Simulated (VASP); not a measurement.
# Ga27P26 (a cell with a defect) in VASP: a series of runs, part 2 of 2

VASP 6.6.1.

## Step 3: Relaxation of the atoms, PBE (atoms taken out)

Input file INCAR:

```
ALGO = Normal
EDIFF = 1E-6
EDIFFG = -0.03
ENCUT = 520
GGA = PE
IBRION = 2
ISIF = 2
ISMEAR = -1
LASPH = True
LCHARG = False
LREAL = Auto
LUSENCCL = False
LWAVE = False
NELECT = 478.0
NELM = 60
NSW = 60
PREC = Accurate
SIGMA = 0.01
```

Input file KPOINTS:

```
k-points
0
Gamma
  2 2 2
```

Input file POSCAR:

```
Ga27P26
1.0
    0.0000000000      8.1757500000      8.1757500000
    8.1757500000      0.0000000000      8.1757500000
    8.1757500000      8.1757500000      0.0000000000
Ga P
27 26
Direct
    0.0000000000      0.0000000000      0.0000000000
    0.0000000000      0.0000000000      0.3333333333
    0.0000000000      0.0000000000      0.6666666667
    0.0000000000      0.3333333333      0.0000000000
    0.0000000000      0.3333333333      0.3333333333
    0.0000000000      0.3333333333      0.6666666667
    0.0000000000      0.6666666667      0.0000000000
    0.0000000000      0.6666666667      0.3333333333
    0.0000000000      0.6666666667      0.6666666667
    0.3333333333      0.0000000000      0.0000000000
    0.3333333333      0.0000000000      0.3333333333
    0.3333333333      0.0000000000      0.6666666667
    0.3333333333      0.3333333333      0.0000000000
    0.3333333333      0.3333333333      0.3333333333
    0.3333333333      0.3333333333      0.6666666667
    0.3333333333      0.6666666667      0.0000000000
    0.3333333333      0.6666666667      0.3333333333
    0.3333333333      0.6666666667      0.6666666667
    0.6666666667      0.0000000000      0.0000000000
    0.6666666667      0.0000000000      0.3333333333
    0.6666666667      0.0000000000      0.6666666667
    0.6666666667      0.3333333333      0.0000000000
    0.6666666667      0.3333333333      0.3333333333
    0.6666666667      0.3333333333      0.6666666667
    0.6666666667      0.6666666667      0.0000000000
    0.6666666667      0.6666666667      0.3333333333
    0.6666666667      0.6666666667      0.6666666667
    0.0833333333      0.0833333333      0.4166666667
    0.0833333333      0.0833333333      0.7500000000
    0.0833333333      0.4166666667      0.0833333333
    0.0833333333      0.4166666667      0.4166666667
    0.0833333333      0.4166666667      0.7500000000
    0.0833333333      0.7500000000      0.0833333333
    0.0833333333      0.7500000000      0.4166666667
    0.0833333333      0.7500000000      0.7500000000
    0.4166666667      0.0833333333      0.0833333333
    0.4166666667      0.0833333333      0.4166666667
    0.4166666667      0.0833333333      0.7500000000
    0.4166666667      0.4166666667      0.0833333333
    0.4166666667      0.4166666667      0.4166666667
    0.4166666667      0.4166666667      0.7500000000
    0.4166666667      0.7500000000      0.0833333333
    0.4166666667      0.7500000000      0.4166666667
    0.4166666667      0.7500000000      0.7500000000
    0.7500000000      0.0833333333      0.0833333333
    0.7500000000      0.0833333333      0.4166666667
    0.7500000000      0.0833333333      0.7500000000
    0.7500000000      0.4166666667      0.0833333333
    0.7500000000      0.4166666667      0.4166666667
    0.7500000000      0.4166666667      0.7500000000
    0.7500000000      0.7500000000      0.0833333333
    0.7500000000      0.7500000000      0.4166666667
    0.7500000000      0.7500000000      0.7500000000
```

Potentials or basis: VASP PAW PBE potentials, release 64 (Ga_d, P).

On the command line:

```
cat potpaw_PBE.64/Ga_d/POTCAR potpaw_PBE.64/P/POTCAR > POTCAR
mpirun -np 1 vasp_std > vasp.out
```

OUTCAR:

```text
EDIFF = 1E-6
   EDIFFG = -0.03
   ENCUT = 520
   GGA = PE
   IBRION = 2
   ISIF = 2
   ISMEAR = -1
   LASPH = True
   LREAL = Auto
   NELECT = 478.0
   NELM = 60
   NSW = 60
   PREC = Accurate

 ion  position               nearest neighbor table
   1  0.000  0.000  0.000-  29 2.36  33 2.36  45 2.36
   2  0.000  0.000  0.333-  28 2.36  34 2.36  46 2.36
   3  0.000  0.000  0.667-  29 2.36  28 2.36  35 2.36  47 2.36
   4  0.000  0.333  0.000-  30 2.36  32 2.36  48 2.36
   5  0.000  0.333  0.333-  28 2.36  30 2.36  49 2.36  31 2.36
   6  0.000  0.333  0.667-  32 2.36  31 2.36  29 2.36  50 2.36
   7  0.000  0.667  0.000-  33 2.36  30 2.36  35 2.36  51 2.36
   8  0.000  0.667  0.333-  34 2.36  33 2.36  31 2.36  52 2.36
   9  0.000  0.667  0.667-  35 2.36  34 2.36  32 2.36  53 2.36
  10  0.333  0.000  0.000-  36 2.36  38 2.36  42 2.36
  11  0.333  0.000  0.333-  28 2.36  36 2.36  43 2.36  37 2.36
  12  0.333  0.000  0.667-  38 2.36  37 2.36  29 2.36  44 2.36
  13  0.333  0.333  0.000-  30 2.36  36 2.36  41 2.36  39 2.36
  14  0.333  0.333  0.333-  31 2.36  37 2.36  39 2.36  40 2.36
  15  0.333  0.333  0.667-  32 2.36  38 2.36  40 2.36  41 2.36
  16  0.333  0.667  0.000-  42 2.36  39 2.36  33 2.36  44 2.36
[... 35 lines left out ...]
  52  0.750  0.750  0.417-  26 2.36  20 2.36   8 2.36  27 2.36
  53  0.750  0.750  0.750-  27 2.36  21 2.36  25 2.36   9 2.36

  LATTYP: Found a face centered cubic cell.
 ALAT       =    16.3515000000

  Lattice vectors:

 A1 = (   0.0000000000,   8.1757500000,   8.1757500000)
 A2 = (   8.1757500000,   0.0000000000,   8.1757500000)
 A3 = (   8.1757500000,   8.1757500000,   0.0000000000)

Analysis of symmetry for initial positions (statically):
=====================================================================
 Subroutine PRICEL returns:
 Original cell was already a primitive cell.

 Routine SETGRP: Setting up the symmetry group for a
 face centered cubic supercell.

 Subroutine GETGRP returns: Found 24 space group operations
 (whereof  6 operations were pure point group operations)
 out of a pool of 48 trial point group operations.

The static configuration has the point symmetry C_3v.
[... 239 lines left out ...]
  ---------------------------------------------------
  ext. energy  EPLUGINS =         0.00000000
  ---------------------------------------------------
  free energy    TOTEN  =      -250.76611491 eV

  energy without entropy =     -250.74837155  energy(sigma->0) =     -250.75724323

------------------------ aborting loop because EDIFF is reached ----------------------------------------

  FORCE on cell =-STRESS in cart. coord.  units (eV):
  Direction    XX          YY          ZZ          XY          YZ          ZX
  --------------------------------------------------------------------------------------
  -------------------------------------------------------------------------------------
  Total      -14.3301464    -14.3301464    -14.3301464     -0.0000000      0.0000000      0.0000000
  in kB      -21.0062439    -21.0062439    -21.0062439     -0.0000000      0.0000000      0.0000000
  external PRESSURE =     -21.0062439 kB  Pullay stress =       0.0000000 kB
[... 242 lines left out ...]
  FREE ENERGIE OF THE ION-ELECTRON SYSTEM (eV)
  ---------------------------------------------------
  free  energy   TOTEN  =      -250.9313964259 eV

  energy  without entropy=     -250.9201351090  energy(sigma->0) =     -250.92576577

[... ionic steps 4 to 17 ...]

--------------------------------------- Ionic step       18  -------------------------------------------

 number of electron     477.9999928 magnetization

------------------------ aborting loop because EDIFF is reached ----------------------------------------
[... 169 lines left out ...]
--------------------------------------- Ionic step       20  -------------------------------------------

 number of electron     477.9999943 magnetization

 Free energy of the ion-electron system (eV)
  ---------------------------------------------------
  ext. energy  EPLUGINS =         0.00000000
  ---------------------------------------------------
  free energy    TOTEN  =      -251.74963861 eV

  energy without entropy =     -251.74963854  energy(sigma->0) =     -251.74963858

 E-fermi :   4.5050     XC(G=0):  -9.6434

 val. band max:        4.3554769203   @ k =   0.0000   0.0000   0.0000
 cond. band min:       4.6434559493   @ k =   0.0000   0.0000   0.0000
 fundamental gap:      0.2879790290
 Fermi energy:         4.5049595642

 k-point     1 :       0.0000    0.0000    0.0000
  band No.  band energies     occupation
      1     -10.6721      2.00000
      2     -10.6719      2.00000
      3     -10.6719      2.00000
      4     -10.6719      2.00000
      5     -10.5824      2.00000
      6     -10.5824      2.00000
[... 751 lines left out ...]
    250       7.2956      0.00000
    251       7.2964      0.00000
 [bands above 251 left out]

------------------------ aborting loop because EDIFF is reached ----------------------------------------

  FORCE on cell =-STRESS in cart. coord.  units (eV):
  Direction    XX          YY          ZZ          XY          YZ          ZX
  --------------------------------------------------------------------------------------
  -------------------------------------------------------------------------------------
  Total       -4.0079949     -4.0079949     -4.0079949      0.0000000      0.0000000     -0.0000000
  in kB       -5.8752309     -5.8752309     -5.8752309      0.0000000      0.0000000     -0.0000000
  external PRESSURE =      -5.8752309 kB  Pullay stress =       0.0000000 kB
[... 68 lines left out ...]
  FREE ENERGIE OF THE ION-ELECTRON SYSTEM (eV)
  ---------------------------------------------------
  free  energy   TOTEN  =      -251.7496386129 eV

  energy  without entropy=     -251.7496385385  energy(sigma->0) =     -251.74963858

 reached required accuracy - stopping structural energy minimisation
```

OSZICAR:

```text
N       E                     dE             d eps       ncg     rms          rms(c)
DAV:   1     0.636945143985E+04    0.63695E+04   -0.18555E+05  1740   0.249E+03
DAV:   2     0.134944648055E+04   -0.50200E+04   -0.48494E+04  1716   0.716E+02
DAV:   3    -0.753988456439E+02   -0.14248E+04   -0.13108E+04  2086   0.247E+02
DAV:   4    -0.241541652623E+03   -0.16614E+03   -0.16103E+03  2032   0.803E+01
[... 209 lines left out ...]
DAV:   2    -0.251749554864E+03   -0.23846E-02   -0.24517E-02  2336   0.329E-01    0.372E-02
DAV:   3    -0.251749642387E+03   -0.87524E-04   -0.11903E-03  2384   0.109E-01    0.247E-02
DAV:   4    -0.251749635586E+03    0.68013E-05   -0.79557E-05  2320   0.836E-02    0.138E-02
DAV:   5    -0.251749637666E+03   -0.20800E-05   -0.45715E-05  2592   0.277E-02    0.574E-03
DAV:   6    -0.251749638613E+03   -0.94721E-06   -0.73386E-06  2048   0.822E-03
  20 F= -.25174964E+03 E0= -.25174964E+03  d E =-.176528E-02
```

Run time: 54 min. Hardware: 1 × NVIDIA H100 80GB with 1 thread of AMD EPYC 7R13 (Zen 3), shared host; peak memory 2.2 GiB.

Results:

```
Free energy                  : -251.7496 eV
Energy gained by relaxing    : 18.6 meV/atom
Ionic steps                  : 20
Largest force after relaxing : 0.026 eV/Å
```

Forces on the atoms (eV/Å):
```
Ga  -0.010 -0.010 -0.010
Ga   0.010  0.010 -0.010
Ga   0.000  0.000  0.026
Ga   0.010 -0.010  0.010
Ga   0.002 -0.006 -0.006
Ga   0.006 -0.002 -0.006
Ga   0.000  0.026  0.000
Ga   0.006 -0.006 -0.002
Ga  -0.026  0.000  0.000
Ga  -0.010  0.010  0.010
Ga  -0.006  0.002 -0.006
Ga  -0.002  0.006 -0.006
Ga  -0.006 -0.006  0.002
Ga   0.000  0.000  0.000
Ga   0.006  0.006  0.002
Ga  -0.002 -0.006  0.006
Ga   0.006  0.002  0.006
Ga  -0.007  0.007  0.007
Ga   0.026  0.000  0.000
Ga  -0.006  0.006 -0.002
Ga   0.000 -0.026  0.000
Ga  -0.006 -0.002  0.006
Ga   0.002  0.006  0.006
Ga   0.007 -0.007  0.007
Ga   0.000  0.000 -0.026
Ga   0.007  0.007 -0.007
Ga  -0.007 -0.007 -0.007
P   -0.004 -0.004  0.007
P    0.004  0.004  0.007
P   -0.004  0.007 -0.004
P   -0.006  0.006  0.006
P   -0.007  0.004 -0.004
P    0.004  0.007  0.004
P   -0.007 -0.004  0.004
P   -0.011  0.011  0.011
P    0.007 -0.004 -0.004
P    0.006 -0.006  0.006
P    0.004 -0.007 -0.004
P    0.006  0.006 -0.006
P   -0.006 -0.006 -0.006
P    0.000  0.000 -0.002
P    0.004 -0.004 -0.007
P    0.000 -0.002  0.000
P    0.002  0.000  0.000
P    0.007  0.004  0.004
P   -0.004 -0.007  0.004
P    0.011 -0.011  0.011
P   -0.004  0.004 -0.007
P   -0.002  0.000  0.000
P    0.000  0.002  0.000
P    0.011  0.011 -0.011
P    0.000  0.000  0.002
P   -0.011 -0.011 -0.011
```

Step by step:
```csv
step,energy change (eV),largest force (eV/Å),pressure (GPa)
1,0.0000,0.4489,-2.10
2,-0.1387,0.5027,-1.97
3,-0.1653,0.4089,-1.93
4,-0.1661,0.3911,-1.92
5,-0.2213,0.4368,-1.81
6,-0.4101,0.5045,-1.49
7,-0.6719,0.4924,-0.95
8,-0.6963,0.4857,-0.96
9,-0.7506,0.4575,-0.84
10,-0.8262,0.4088,-0.65
11,-0.8639,0.3534,-0.67
12,-0.9373,0.2049,-0.67
13,-0.9052,0.3555,-0.66
14,-0.9533,0.1868,-0.67
15,-0.9682,0.1156,-0.66
16,-0.9762,0.1066,-0.63
17,-0.9784,0.0912,-0.63
18,-0.9815,0.0531,-0.61
19,-0.9818,0.0443,-0.60
20,-0.9835,0.0257,-0.59
```

Final structure:
```xyz
53
Lattice="0.0000 8.1758 8.1758 8.1758 0.0000 8.1758 8.1758 8.1758 0.0000" Properties=species:S:1:pos:R:3 pbc="T T T"
Ga   16.0702   16.0702   16.0702
Ga   11.1823   11.1823   16.0702
Ga   13.6263   13.6263   16.3304
Ga   11.1823   16.0702   11.1823
Ga    5.4999   10.8879   10.8879
Ga    8.1888   13.5768   10.8879
Ga   13.6263   16.3304   13.6263
Ga    8.1888   10.8879   13.5768
Ga   10.9221   13.6263   13.6263
Ga   16.0702   11.1823   11.1823
Ga   10.8879    5.4999   10.8879
Ga   13.5768    8.1888   10.8879
Ga   10.8879   10.8879    5.4999
Ga    5.4505    5.4505    5.4505
Ga    8.1888    8.1888    5.4999
Ga   13.5768   10.8879    8.1888
Ga    8.1888    5.4999    8.1888
Ga   10.9010    8.1757    8.1757
Ga   16.3304   13.6263   13.6263
Ga   10.8879    8.1888   13.5768
Ga   13.6263   10.9221   13.6263
Ga   10.8879   13.5768    8.1888
Ga    5.4999    8.1888    8.1888
Ga    8.1757   10.9010    8.1757
Ga   13.6263   13.6263   10.9221
Ga    8.1757    8.1757   10.9010
Ga   10.9010   10.9010   10.9010
P     4.1043    4.1043    1.4120
P     6.7967    6.7967    1.4120
P     4.1043    1.4120    4.1043
P     6.8088    4.0922    4.0922
P     9.4890    6.7967    4.1043
P     6.7967    1.4120    6.7967
P     9.4890    4.1043    6.7967
P    12.2601    6.8167    6.8167
P     1.4120    4.1043    4.1043
P     4.0922    6.8088    4.0922
P     6.7967    9.4890    4.1043
P     4.0922    4.0922    6.8088
P     6.8088    6.8088    6.8088
P     9.5384    9.5384    6.8350
P     6.7967    4.1043    9.4890
P     9.5384    6.8350    9.5384
P    12.2418    9.5384    9.5384
P     1.4120    6.7967    6.7967
P     4.1043    9.4890    6.7967
P     6.8167   12.2601    6.8167
P     4.1043    6.7967    9.4890
P     6.8350    9.5384    9.5384
P     9.5384   12.2418    9.5384
P     6.8167    6.8167   12.2601
P     9.5384    9.5384   12.2418
P    12.2601   12.2601   12.2601
```

Caveat: the cell carries a net charge on a neutralising background, which shifts energy and pressure; the cell differs from its parent crystal (atoms taken out); the cell is charged against a uniform background, so pressure and absolute levels hang on convention.
